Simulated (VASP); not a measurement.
# Tl (Fm-3m) in VASP: electric field gradients with PBE

Aim: the electric field gradients of Tl with PBE.

Everything below comes from runs of VASP 6.6.1. Logs are shortened: lines on timing, memory, paths and dates and some standing lists are left out, and cuts for length are marked.

## 1. The cell of the first run

Symmetry: Fm-3m, No. 225, cubic system. The conventional cell has a = 4.894 Å, b = 4.894 Å, c = 4.894 Å, α = 90.00°, β = 90.00°, γ = 90.00°. Tl (site symmetry m-3m) has 12 Tl at 3.46 Å within 4.5 Å.

This isn't the form of Tl at room conditions, which is hcp.

## 2. Electric field gradients, PBE

Input file INCAR:

```
ALGO = Normal
EDIFF = 1E-8
ENCUT = 520
GGA = PE
ISIF = 2
ISMEAR = -1
LASPH = T
LCHARG = F
LEFG = T
LREAL = F
LWAVE = F
NBANDS = 12
NELM = 100
PREC = Accurate
SIGMA = 0.08
```

Input file KPOINTS:

```
k-points
0
Gamma
  18 18 18
```

Input file POSCAR:

```
Tl
1.0
    0.0000000000      2.4470200483      2.4470200483
    2.4470200483      0.0000000000      2.4470200483
    2.4470200483      2.4470200483      0.0000000000
Tl
1
Direct
    0.0000000000      0.0000000000      0.0000000000
```

Potentials or basis: VASP PAW PBE potentials, release 64 (Tl_d).

On the command line:

```
> cat potpaw_PBE.64/Tl_d/POTCAR > POTCAR
> mpirun -np 1 vasp_std > vasp.out
```

OUTCAR:

```text
EDIFF = 1E-8
   ENCUT = 520
   GGA = PE
   ISIF = 2
   ISMEAR = -1
   LASPH = T
   LREAL = F
   NELM = 100
   PREC = Accurate

 ion  position               nearest neighbor table
   1  0.000  0.000  0.000-

  LATTYP: Found a face centered cubic cell.
 ALAT       =     4.8940400966

  Lattice vectors:

 A1 = (   0.0000000000,   2.4470200483,   2.4470200483)
 A2 = (   2.4470200483,   0.0000000000,   2.4470200483)
 A3 = (   2.4470200483,   2.4470200483,   0.0000000000)

Analysis of symmetry for initial positions (statically):
=====================================================================
 Subroutine PRICEL returns:
 Original cell was already a primitive cell.

 Routine SETGRP: Setting up the symmetry group for a
 face centered cubic supercell.

 Subroutine GETGRP returns: Found 48 space group operations
 (whereof 48 operations were pure point group operations)
 out of a pool of 48 trial point group operations.

The static configuration has the point symmetry O_h .

Analysis of symmetry for dynamics (positions and initial velocities):
=====================================================================
 Subroutine PRICEL returns:
 Original cell was already a primitive cell.

 Routine SETGRP: Setting up the symmetry group for a
 face centered cubic supercell.

 Subroutine GETGRP returns: Found 48 space group operations
 (whereof 48 operations were pure point group operations)
 out of a pool of 48 trial point group operations.

The dynamic configuration has the point symmetry O_h .

 Subroutine INISYM returns: Found 48 space group operations
 (whereof 48 operations are pure point group operations),
 and found     1 'primitive' translations

----------------------------------------------------------------------------------------

                                     Primitive cell

  volume of cell :      29.3051

  direct lattice vectors                    reciprocal lattice vectors
     0.000000000  2.447020048  2.447020048    -0.204330161  0.204330161  0.204330161
     2.447020048  0.000000000  2.447020048     0.204330161 -0.204330161  0.204330161
     2.447020048  2.447020048  0.000000000     0.204330161  0.204330161 -0.204330161

  length of vectors
     3.460608940  3.460608940  3.460608940     0.353910220  0.353910220  0.353910220

  position of ions in fractional coordinates (direct lattice)
     0.000000000  0.000000000  0.000000000

  ion indices of the primitive-cell ions
   primitive index   ion index
                 1           1

----------------------------------------------------------------------------------------

 KPOINTS: k-points

Automatic generation of k-mesh.
 Grid dimensions read from file:
 generate k-points for:   18   18   18

 Generating k-lattice:

  Cartesian coordinates                     Fractional coordinates (reciprocal lattice)
    -0.011351676  0.011351676  0.011351676     0.055555556  0.000000000  0.000000000
     0.011351676 -0.011351676  0.011351676     0.000000000  0.055555556  0.000000000
     0.011351676  0.011351676 -0.011351676     0.000000000  0.000000000  0.055555556

  Length of vectors
     0.019661679  0.019661679  0.019661679

  Shift w.r.t. Gamma in fractional coordinates (k-lattice)
     0.000000000  0.000000000  0.000000000

 Subroutine IBZKPT returns following result:
 ===========================================

 Found    195 irreducible k-points:

 Following reciprocal coordinates:
            Coordinates               Weight
  0.000000  0.000000  0.000000      1.000000
  0.055556  0.000000  0.000000      8.000000
  0.111111  0.000000  0.000000      8.000000
  0.166667  0.000000  0.000000      8.000000
  0.222222  0.000000  0.000000      8.000000
  0.277778  0.000000  0.000000      8.000000
[... 16 lines left out ...]
 -0.277778  0.055556  0.000000     24.000000
 -0.222222  0.055556  0.000000     24.000000
 [... further k-points ...]
   k-points           NKPTS =    195   k-points in BZ     NKDIM =    195   number of bands    NBANDS=     12
   number of dos      NEDOS =    301   number of ions     NIONS =      1
   total plane-waves  NPLWV =  21952
   dimension x,y,z NGX =    28 NGY =   28 NGZ =   28
   dimension x,y,z NGXF=    56 NGYF=   56 NGZF=   56
   ions per type =               1
   NGX,Y,Z   is equivalent  to a cutoff of  13.45, 13.45, 13.45 a.u.
   NGXF,Y,Z  is equivalent  to a cutoff of  26.90, 26.90, 26.90 a.u.
 SYSTEM =  unknown system
   PREC   = accura    normal or accurate (medium, high low for compatibility)
   ISTART =      0    job   : 0-new  1-cont  2-samecut
   ICHARG =      2    charge: 1-file 2-atom 10-const
   ISPIN  =      1    spin polarized calculation?
   LNONCOLLINEAR =      F non collinear calculations
   LSORBIT =      F    spin-orbit coupling
   LASPH  =      T    aspherical Exc in radial PAW
   ENCUT  =  520.0 eV  38.22 Ry    6.18 a.u.   6.43  6.43  6.43*2*pi/ulx,y,z
   NELM   =    100;   NELMIN=  2; NELMDL= -5     # of ELM steps
   EDIFF  = 0.1E-07   stopping-criterion for ELM
   LREAL  =      F    real-space projection
   EDIFFG = 0.1E-06   stopping-criterion for IOM
   NSW    =      0    number of steps for IOM
   IBRION =     -1    ionic relax: 0-MD 1-quasi-New 2-CG
   NFREE  =      0    steps in history (QN), initial steepest desc. (CG)
   ISIF   =      2    stress and relaxation
   ISYM   =      2    0-nonsym 1-usesym 2-fastsym
   POTIM  = 0.5000    time-step for ionic-motion
   TEBEG  =    0.0;   TEEND  =   0.0 temperature during run
   PSTRESS=    0.0 pullay stress
   NELECT =      13.0000    total number of electrons
   NUPDOWN=      -1.0000    fix difference up-down
   EMIN   =  10.00;   EMAX   =-10.00  energy-range for DOS
   EFERMI =   0.00;   METHOD = LEGACY
   ISMEAR =    -1;   SIGMA  =   0.08  broadening in eV -4-tet -1-fermi 0-gaus
   EFERMI_NEDOS =   21; number of points for ismear=-14 and -15
   IALGO  =     38    algorithm
   IMIX   =      4    mixing-type and parameters
     AMIX     =   0.40;   BMIX     =  1.00
     AMIX_MAG =   1.60;   BMIX_MAG =  1.00
  volume/ion in A,a.u.               =      29.31       197.76
  Fermi-wavevector in a.u.,A,eV,Ry     =   1.248557  2.359431 21.210053  1.558895
  Thomas-Fermi vector in A             =   2.382638
   LORBIT       =      0    0 simple, 1 ext, 2 COOP (PROOUT), +10 PAW based schemes
   GGA     = PE    functional components
   LHFCALC =     F    Hartree Fock is set to
   AEXX    =    0.0000 exact exchange contribution
   IVDW    =     0    specifies the selected vdW correction
   LEPSILON=     F    determine dielectric tensor
   LRPA    =     F    only Hartree local field effects (RPA)
 non-spin polarized calculation
  energy-cutoff  :      520.00
  volume of cell :       29.31
 maximum number of plane-waves:       805
 NGX is ok and might be reduce to    28
   NGX = 13   NGY = 13   NGZ = 13

 number of electron      12.9999999 magnetization

 Free energy of the ion-electron system (eV)
  ---------------------------------------------------
  ext. energy  EPLUGINS =         0.00000000
  ---------------------------------------------------
  free energy    TOTEN  =        -2.20251272 eV

  energy without entropy =       -2.19083050  energy(sigma->0) =       -2.19667161

 E-fermi :   6.2817     XC(G=0): -10.0695

 val. band max:        6.2783592551   @ k =   0.5000   0.2778   0.0556
 cond. band min:       6.3229329864   @ k =  -0.2778   0.5000   0.2222
 fundamental gap:      0.0445737313
 Fermi energy:         6.2816825378

 k-point     1 :       0.0000    0.0000    0.0000
  band No.  band energies     occupation
      1      -5.2592      2.00000
      2      -5.2592      2.00000
      3      -5.2592      2.00000
      4      -4.9998      2.00000
      5      -4.9998      2.00000
      6      -3.5595      2.00000
      7      16.3970      0.00000
      8      16.3970      0.00000
      9      16.3970      0.00000
     10      17.2381      0.00000
     11      20.3708      0.00000
     12      21.1917      0.00000

 k-point     2 :       0.0556    0.0000    0.0000
  band No.  band energies     occupation
      1      -5.2613      2.00000
      2      -5.2512      2.00000
      3      -5.2512      2.00000
      4      -5.0012      2.00000
      5      -5.0012      2.00000
      6      -3.4949      2.00000
      7      15.5525      0.00000
      8      16.3230      0.00000
      9      16.3230      0.00000
     10      17.1850      0.00000
     11      20.6411      0.00000
     12      21.3165      0.00000
[... 316 lines left out ...]
 k-point    24 :      -0.2222    0.0556    0.0000
  band No.  band energies     occupation
      1      -5.3218      2.00000
      2      -5.1958      2.00000
      3      -5.1873      2.00000
      4      -4.9881      2.00000
      5      -4.9285      2.00000
      6      -2.2425      2.00000
      7       9.6260      0.00000
      8      14.1227      0.00000
      9      15.9796      0.00000
     10      17.4013      0.00000
     11      19.2804      0.00000
     12      20.2971      0.00000

 [... further k-points ...]

------------------------ aborting loop because EDIFF is reached ----------------------------------------

  FORCE on cell =-STRESS in cart. coord.  units (eV):
  Direction    XX          YY          ZZ          XY          YZ          ZX
  --------------------------------------------------------------------------------------
  -------------------------------------------------------------------------------------
  Total        0.3433595      0.3433595      0.3433595      0.0000000      0.0000000      0.0000000
  in kB       18.7722847     18.7722847     18.7722847      0.0000000      0.0000000      0.0000000
  external PRESSURE =      18.7722847 kB  Pullay stress =       0.0000000 kB

 VOLUME and BASIS-vectors are now :
 -----------------------------------------------------------------------------
  energy-cutoff  :      520.00
  volume of cell :       29.31
      direct lattice vectors                 reciprocal lattice vectors
     0.000000000  2.447020048  2.447020048    -0.204330161  0.204330161  0.204330161
     2.447020048  0.000000000  2.447020048     0.204330161 -0.204330161  0.204330161
     2.447020048  2.447020048  0.000000000     0.204330161  0.204330161 -0.204330161

 POSITION                                       TOTAL-FORCE (eV/Angst)
 -----------------------------------------------------------------------------------
      0.00000      0.00000      0.00000         0.000000      0.000000      0.000000
 -----------------------------------------------------------------------------------
    total drift:                               -0.000000     -0.000000     -0.000000

  FREE ENERGIE OF THE ION-ELECTRON SYSTEM (eV)
  ---------------------------------------------------
  free  energy   TOTEN  =        -2.2025127189 eV

  energy  without entropy=       -2.1908304960  energy(sigma->0) =       -2.19667161

 Electric field gradients (V/A^2)
---------------------------------------------------------------------
 ion       V_xx      V_yy      V_zz      V_xy      V_xz      V_yz
---------------------------------------------------------------------
   1       0.000    -0.000    -0.000     0.001     0.001     0.001
---------------------------------------------------------------------

 Electric field gradients after diagonalization (V/A^2)
 (convention: |V_zz| > |V_xx| > |V_yy|)
----------------------------------------------------------------------
 ion       V_xx      V_yy      V_zz     asymmetry (V_yy - V_xx)/ V_zz
----------------------------------------------------------------------
   1      -0.001    -0.001     0.002       0.000
----------------------------------------------------------------------

           NMR quadrupolar parameters

 Cq : quadrupolar parameter    Cq=e*Q*V_zz/h
 eta: asymmetry parameters     (V_yy - V_xx)/ V_zz
 Q  : nuclear electric quadrupole moment in mb (millibarn)
----------------------------------------------------------------------
 ion       Cq(MHz)       eta       Q (mb)
----------------------------------------------------------------------
   1       0.000       0.000       1.000
----------------------------------------------------------------------
```

It took 88 s on 1 thread of Intel Xeon 8259CL, shared host; peak memory 0.21 GiB.

Results:

| Property | Result |
| --- | --- |
| Free energy | -2.2025 eV |
| Pressure | 1.9 GPa |
| Band gap on the k mesh | zero (an odd number of electrons rules out a gap without spin polarisation) |
| Largest electric field gradient by atom | under 0.05 V/Å² on every atom |

Caveat: spin-orbit coupling is left out, which moves the levels of the heavy elements.

The gap in the log of VASP goes by the Fermi energy; the results here count the filled bands.